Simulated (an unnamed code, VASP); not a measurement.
## Two plane-wave programs on IrO

The input INCAR:

```
PREC = Accurate
ENCUT = 520
EDIFF = 1E-6
ISMEAR = 0
SIGMA = 0.1
LREAL = False
LASPH = True
NELM = 150
ALGO = Normal
ISIF = 2
LWAVE = False
LCHARG = False
ISPIN = 2
MAGMOM = 1 -1 0 0
LORBIT = 11
LMAXMIX = 4
GGA = PS
NBANDS = 27
```

KPOINTS

```
Automatic mesh
0
Gamma
  16 16 8
```

Contents of POSCAR:

```
IrO
1.0
    0.0000000000      2.3503969102      2.3503969102
    2.3503969102      0.0000000000      2.3503969102
    4.7007938204      4.7007938204      0.0000000000
Ir O
2 2
Direct
    0.0000000000      1.0000000000      1.0000000000
    0.0000000000      1.0000000000      0.5000000000
    0.2500000000      0.2500000000      0.1250000000
    0.2500000000      0.2500000000      0.6250000000
```

Input for the unnamed code:

```yaml
crystal:
  lattice:
    - [0.0, 2.3503969102, 2.3503969102]
    - [2.3503969102, 0.0, 2.3503969102]
    - [4.7007938204, 4.7007938204, 0.0]
  atoms:
    - { symbol: Ir, position: [0.0, 1.0, 1.0], spin: 1.0 }
    - { symbol: O, position: [0.25, 0.25, 0.125] }
    - { symbol: Ir, position: [0.0, 1.0, 0.5], spin: -1.0 }
    - { symbol: O, position: [0.25, 0.25, 0.625] }
basis:
  ecutwfc: 420
kpoints:
  mp_grid: { grid: [16, 16, 8] }
hamiltonian:
  xc: pbesol
scf:
  occupations: { method: gaussian, width: 0.1 }
  lower_state_search: "off"
output:
  forces: true
  stress: true
  eigenvalues: true
  populations: true
magnetization:
  spin_polarized: true
```

Alike in both runs: task single point; functional PBEsol; k mesh 16 × 16 × 8; occupations gaussian, width 0.1 eV; collinear spin.

|  | VASP | unnamed code |
| --- | --- | --- |
| version | VASP 6.6.1 | unnamed code |
| potentials or method | VASP PAW PBE potentials, release 64 (Ir, O), cutoff 520 eV | scalar-relativistic, plane waves, PAW |
| valence electrons in the cell | 30 | 46 |

|  | VASP | unnamed code | unnamed code less VASP |
| --- | --- | --- | --- |
| gap on the k mesh at the Fermi level (eV) | none | none | - |
| pressure (GPa) | 1.6 | 0.0 | -1.60 |
| net moment per atom (μB) | 0.00 | 0.00 | 0.000 |

VASP's potentials were made for PBE, not for PBEsol. A gap of «none» marks a metal or a gap that the smearing closes. VASP's potentials hold 30 valence electrons a cell and the unnamed code's 46, so a difference there can come from the potentials and not from the codes. The unnamed code's warnings: seeded moment not kept.

Spin-orbit coupling is off throughout.

Run times:

- unnamed code: 50 s of wall time on 1 thread of an Intel Xeon 6975P-C (Granite Rapids), started by `dft run input.yaml --threads 1 --pin off --max-ram 2560MiB --backend cpu --events-out ev --progress --plain --runs-dir out`.

Each time is that of a single run on a shared host, so it is rough. A run may also have computed things that aren't shown. The unnamed code was a development build. These times show the scale of the cost.
